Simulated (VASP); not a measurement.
# NiO2 (P-3m1) in VASP: a series of runs, part 2 of 2

VASP 6.6.1. The steps go on from the part before.

### Step 3. Single point, PBEsol

This run uses another cell than the first one, of the same volume but with other edges.

File INCAR:

```
SYSTEM = NiO2
PREC     = Accurate       ! precision mode
ENCUT    = 700            ! plane-wave cutoff, eV
EDIFF    = 1E-6           ! SCF threshold, eV
ISMEAR   = 0              ! smearing method
SIGMA    = 0.05           ! smearing width, eV
LREAL    = .FALSE.        ! projectors in reciprocal space
LASPH    = .TRUE.         ! aspherical terms in the spheres
NELM     = 120            ! most SCF steps
ALGO     = Normal         ! electronic algorithm
ISIF     = 2              ! what is computed and relaxed
LWAVE    = .FALSE.        ! write WAVECAR
LCHARG   = .FALSE.        ! write CHGCAR
GGA      = PS             ! functional
NBANDS   = 22             ! bands
GGA_COMPAT= .FALSE.
```

File KPOINTS:

```
Automatic mesh
0
G
  12 12 6
  0 0 0
```

File POSCAR:

```
NiO2
1.0
    2.7478231521      0.0000000000      0.0000000000
   -1.3739115761      2.3796846548      0.0000000000
    0.0000000000      0.0000000000      5.1043562873
Ni O
1 2
Direct
    0.0000000000      0.0000000000      0.5000000000
    0.6666666667      0.3333333333      0.6499533987
    0.3333333333      0.6666666667      0.3500466013
```

Potentials or basis: VASP PAW PBE potentials, release 64 (Ni_sv_GW, O).

Launch:

```
> cat potpaw_PBE.64/Ni_sv_GW/POTCAR potpaw_PBE.64/O/POTCAR > POTCAR
> mpirun -np 1 vasp_std > vasp.out
```

OUTCAR:

```text
SYSTEM = NiO2
   PREC = Accurate
   ENCUT = 700
   EDIFF = 1E-6
   ISMEAR = 0
   LREAL = .FALSE.
   LASPH = .TRUE.
   NELM = 120
   ISIF = 2
   GGA = PS

 ion  position               nearest neighbor table
   1  0.000  0.000  0.500-   2 1.76   3 1.76   2 1.76   3 1.76   2 1.76   3 1.76
   2  0.667  0.333  0.650-   1 1.76   1 1.76   1 1.76
   3  0.333  0.667  0.350-   1 1.76   1 1.76   1 1.76

  LATTYP: Found a hexagonal cell.
 ALAT       =     2.7478231521
 C/A-ratio  =     1.8576000000

  Lattice vectors:

 A1 = (   2.7478231521,   0.0000000000,   0.0000000000)
 A2 = (  -1.3739115761,   2.3796846548,   0.0000000000)
 A3 = (   0.0000000000,   0.0000000000,   5.1043562873)

Analysis of symmetry for initial positions (statically):
=====================================================================
 Subroutine PRICEL returns:
 Original cell was already a primitive cell.

 Routine SETGRP: Setting up the symmetry group for a
 hexagonal supercell.

 Subroutine GETGRP returns: Found 12 space group operations
 (whereof 12 operations were pure point group operations)
 out of a pool of 24 trial point group operations.

The static configuration has the point symmetry D_3d.

Analysis of symmetry for dynamics (positions and initial velocities):
=====================================================================
 Subroutine PRICEL returns:
 Original cell was already a primitive cell.

 Routine SETGRP: Setting up the symmetry group for a
 hexagonal supercell.

 Subroutine GETGRP returns: Found 12 space group operations
 (whereof 12 operations were pure point group operations)
 out of a pool of 24 trial point group operations.

The dynamic configuration has the point symmetry D_3d.

 Subroutine INISYM returns: Found 12 space group operations
 (whereof 12 operations are pure point group operations),
 and found     1 'primitive' translations

----------------------------------------------------------------------------------------

                                     Primitive cell

  volume of cell :      33.3771

  direct lattice vectors                    reciprocal lattice vectors
     2.747823152  0.000000000  0.000000000     0.363924439  0.210111873  0.000000000
    -1.373911576  2.379684655  0.000000000     0.000000000  0.420223746  0.000000000
     0.000000000  0.000000000  5.104356287     0.000000000  0.000000000  0.195911089

  length of vectors
     2.747823152  2.747823152  5.104356287     0.420223746  0.420223746  0.195911089

  position of ions in fractional coordinates (direct lattice)
     0.000000000  0.000000000  0.500000000
     0.666666667  0.333333333  0.649953399
     0.333333333  0.666666667  0.350046601

  ion indices of the primitive-cell ions
   primitive index   ion index
                 1           1
                 2           2
                 3           3

----------------------------------------------------------------------------------------

 KPOINTS: Automatic mesh

Automatic generation of k-mesh.
 Grid dimensions read from file:
 generate k-points for:   12   12    6

 Generating k-lattice:

  Cartesian coordinates                     Fractional coordinates (reciprocal lattice)
     0.030327037  0.017509323  0.000000000     0.083333333  0.000000000  0.000000000
     0.000000000  0.035018646  0.000000000     0.000000000  0.083333333  0.000000000
     0.000000000  0.000000000  0.032651848     0.000000000  0.000000000  0.166666667

  Length of vectors
     0.035018646  0.035018646  0.032651848

  Shift w.r.t. Gamma in fractional coordinates (k-lattice)
     0.000000000  0.000000000  0.000000000

 Subroutine IBZKPT returns following result:
 ===========================================

 Found    100 irreducible k-points:

 Following reciprocal coordinates:
            Coordinates               Weight
  0.000000  0.000000  0.000000      1.000000
  0.083333 -0.000000  0.000000      6.000000
  0.166667 -0.000000  0.000000      6.000000
  0.250000 -0.000000  0.000000      6.000000
  0.333333 -0.000000  0.000000      6.000000
  0.416667  0.000000  0.000000      6.000000
[... 16 lines left out ...]
  0.166667 -0.000000  0.166667      6.000000
  0.000000  0.166667  0.166667      6.000000
 [... further k-points ...]
   k-points           NKPTS =    100   k-points in BZ     NKDIM =    100   number of bands    NBANDS=     22
   number of dos      NEDOS =    301   number of ions     NIONS =      3
   total plane-waves  NPLWV =  27648
   dimension x,y,z NGX =    24 NGY =   24 NGZ =   48
   dimension x,y,z NGXF=    48 NGYF=   48 NGZF=   96
   ions per type =               1   2
   NGX,Y,Z   is equivalent  to a cutoff of  14.52, 14.52, 15.63 a.u.
   NGXF,Y,Z  is equivalent  to a cutoff of  29.04, 29.04, 31.27 a.u.
 SYSTEM =  NiO2
   PREC   = accura    normal or accurate (medium, high low for compatibility)
   ISTART =      0    job   : 0-new  1-cont  2-samecut
   ICHARG =      2    charge: 1-file 2-atom 10-const
   ISPIN  =      1    spin polarized calculation?
   LNONCOLLINEAR =      F non collinear calculations
   LSORBIT =      F    spin-orbit coupling
   LASPH  =      T    aspherical Exc in radial PAW
   ENCUT  =  700.0 eV  51.45 Ry    7.17 a.u.   5.93  5.93 11.01*2*pi/ulx,y,z
   NELM   =    120;   NELMIN=  2; NELMDL= -5     # of ELM steps
   EDIFF  = 0.1E-05   stopping-criterion for ELM
   LREAL  =      F    real-space projection
   EDIFFG = 0.1E-04   stopping-criterion for IOM
   NSW    =      0    number of steps for IOM
   IBRION =     -1    ionic relax: 0-MD 1-quasi-New 2-CG
   NFREE  =      0    steps in history (QN), initial steepest desc. (CG)
   ISIF   =      2    stress and relaxation
   ISYM   =      2    0-nonsym 1-usesym 2-fastsym
   POTIM  = 0.5000    time-step for ionic-motion
   TEBEG  =    0.0;   TEEND  =   0.0 temperature during run
   PSTRESS=    0.0 pullay stress
   NELECT =      30.0000    total number of electrons
   NUPDOWN=      -1.0000    fix difference up-down
   EMIN   =  10.00;   EMAX   =-10.00  energy-range for DOS
   EFERMI =   0.00;   METHOD = LEGACY
   ISMEAR =     0;   SIGMA  =   0.05  broadening in eV -4-tet -1-fermi 0-gaus
   EFERMI_NEDOS =   21; number of points for ismear=-14 and -15
   IALGO  =     38    algorithm
   IMIX   =      4    mixing-type and parameters
     AMIX     =   0.40;   BMIX     =  1.00
     AMIX_MAG =   1.60;   BMIX_MAG =  1.00
  volume/ion in A,a.u.               =      11.13        75.08
  Fermi-wavevector in a.u.,A,eV,Ry     =   1.579909  2.985596 33.961690  2.496114
  Thomas-Fermi vector in A             =   2.680217
   LORBIT       =      0    0 simple, 1 ext, 2 COOP (PROOUT), +10 PAW based schemes
   GGA     = PS    functional components
   LHFCALC =     F    Hartree Fock is set to
   AEXX    =    0.0000 exact exchange contribution
   IVDW    =     0    specifies the selected vdW correction
   LEPSILON=     F    determine dielectric tensor
   LRPA    =     F    only Hartree local field effects (RPA)
 non-spin polarized calculation
 Gauss-broadening in eV      SIGMA  =   0.05
  energy-cutoff  :      700.00
  volume of cell :       33.38
 maximum number of plane-waves:      1422
   NGX = 11   NGY = 11   NGZ = 23

 number of electron      30.0000014 magnetization

 Free energy of the ion-electron system (eV)
  ---------------------------------------------------
  ext. energy  EPLUGINS =         0.00000000
  ---------------------------------------------------
  free energy    TOTEN  =       -18.99027302 eV

  energy without entropy =      -18.99027302  energy(sigma->0) =      -18.99027302

 E-fermi :   2.3720     XC(G=0): -10.2647

 val. band max:        2.0212538597   @ k =   0.0000   0.0000   0.5000
 cond. band min:       3.0980131711   @ k =   0.3333  -0.0000   0.3333
 fundamental gap:      1.0767593114
 Fermi energy:         2.3719928411

 k-point     1 :       0.0000    0.0000    0.0000
  band No.  band energies     occupation
      1    -102.5672      2.00000
      2     -63.2777      2.00000
      3     -63.2777      2.00000
      4     -62.6596      2.00000
      5     -19.6201      2.00000
      6     -15.4757      2.00000
[... 14 lines left out ...]
     21      20.6335      0.00000
     22      21.6898      0.00000
[... 552 lines left out ...]
  band No.  band energies     occupation
      1    -102.5657      2.00000
      2     -63.2969      2.00000
      3     -63.2823      2.00000
      4     -62.6571      2.00000
      5     -19.1702      2.00000
      6     -15.6798      2.00000
[... 14 lines left out ...]
     21      19.6638      0.00000
     22      21.1422      0.00000

 [... further k-points ...]

------------------------ aborting loop because EDIFF is reached ----------------------------------------

  FORCE on cell =-STRESS in cart. coord.  units (eV):
  Direction    XX          YY          ZZ          XY          YZ          ZX
  --------------------------------------------------------------------------------------
  -------------------------------------------------------------------------------------
  Total        7.9549416      7.9549416      6.4296956     -0.0000000      0.0000000     -0.0000000
  in kB      381.8549362    381.8549362    308.6397262     -0.0000000      0.0000000     -0.0000000
  external PRESSURE =     357.4498662 kB  Pullay stress =       0.0000000 kB

 VOLUME and BASIS-vectors are now :
 -----------------------------------------------------------------------------
  energy-cutoff  :      700.00
  volume of cell :       33.38
      direct lattice vectors                 reciprocal lattice vectors
     2.747823152  0.000000000  0.000000000     0.363924439  0.210111873  0.000000000
    -1.373911576  2.379684655  0.000000000     0.000000000  0.420223746  0.000000000
     0.000000000  0.000000000  5.104356287     0.000000000  0.000000000  0.195911089

 POSITION                                       TOTAL-FORCE (eV/Angst)
 -----------------------------------------------------------------------------------
      0.00000      0.00000      2.55218         0.000000      0.000000      0.000000
      1.37391      0.79323      3.31759         0.000000     -0.000000      4.352848
     -0.00000      1.58646      1.78676        -0.000000      0.000000     -4.352848
 -----------------------------------------------------------------------------------
    total drift:                               -0.000000     -0.000000      0.000000

  FREE ENERGIE OF THE ION-ELECTRON SYSTEM (eV)
  ---------------------------------------------------
  free  energy   TOTEN  =       -18.9902730208 eV

  energy  without entropy=      -18.9902730208  energy(sigma->0) =      -18.99027302
```

Wall time 44 s (1 thread of Intel Xeon 6975P-C (Granite Rapids), shared host); peak memory 0.27 GiB.

Results:

```yaml
Free_energy: -18.9903 eV
Pressure: 35.7 GPa
Largest_force: 4.353 eV/Å
Band_gap_on_the_k_mesh: 1.08 eV (least direct gap 1.66 eV)
```

Forces in eV/Å, atoms in the order of the input:
```
Ni   0.000  0.000  0.000
O    0.000  0.000  4.353
O    0.000  0.000 -4.353
```

Stress tensor (GPa, compression positive):
```
38.19  0.00  0.00
 0.00 38.19  0.00
 0.00  0.00 30.86
```

Caveat: the stress differs along the axes, from 31 to 38 GPa; the PAW data sets were made with another functional, which shifts forces and pressure a little; the run has no spin polarisation.
